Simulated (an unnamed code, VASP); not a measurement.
# One calculation of LiNbO3, two programs

```
CELL_PARAMETERS angstrom
2.56890 1.48316 4.63456
-2.56890 1.48316 4.63456
0.00000 -2.96631 4.63456
ATOMIC_POSITIONS crystal
Li 0.75000 0.75000 0.75000
Li 0.25000 0.25000 0.25000
Nb 0.50000 0.50000 0.50000
Nb 0.00000 0.00000 0.00000
O 0.62545 0.87455 0.25000
O 0.25000 0.62545 0.87455
O 0.87455 0.25000 0.62545
O 0.75000 0.37455 0.12545
O 0.37455 0.12545 0.75000
O 0.12545 0.75000 0.37455
```

Change from the starting cell: z stretched by +3 %, ions relaxed.

Alike in both runs: functional PBE; k mesh 7 × 7 × 7; occupations fermi-dirac, width 0.02 eV; no spin polarisation.

The unnamed code relaxed the structure, and its values are those at the end. VASP's run is a single point on that final structure, the one shown.

|  | VASP | unnamed code |
| --- | --- | --- |
| version | VASP 6.6.1 | unnamed code |
| potentials or method | VASP PAW PBE potentials, release 64 (Li_sv, Nb_sv, O) | plane-wave PAW, scalar-relativistic |
| plane-wave cutoff (eV) | 520 | 420 |
| valence electrons in the cell | 68 | 68 |

VASP gave:

```
gap on the k mesh at the Fermi level (eV) : 2.55
rms of the force components (eV/Å)        : 0.012
```

**Question.** Estimate the unnamed code's values.

**Answer.** gap on the k mesh at the Fermi level (eV): 2.57; rms of the force components (eV/Å): 0.001.

The unnamed code's warnings: stress scf threshold loose.

Noted on VASP's run: the cutoff is under 1.25 times that of the potentials, so the pressure is a little rough.

Cost of the runs:

- unnamed code: 7.8 s of wall time on 4 threads of an Intel Xeon Platinum 8488C (Sapphire Rapids), started by `dft run input.yaml --threads 4 --pin off --max-ram 8192MiB --backend cpu --events-out ev --progress --plain --runs-dir out`.

Each run was timed once on a shared host, so it is rough. The unnamed code's time covers its whole relaxation, of 4 steps. The unnamed code was a development build. These times show the scale of the cost.
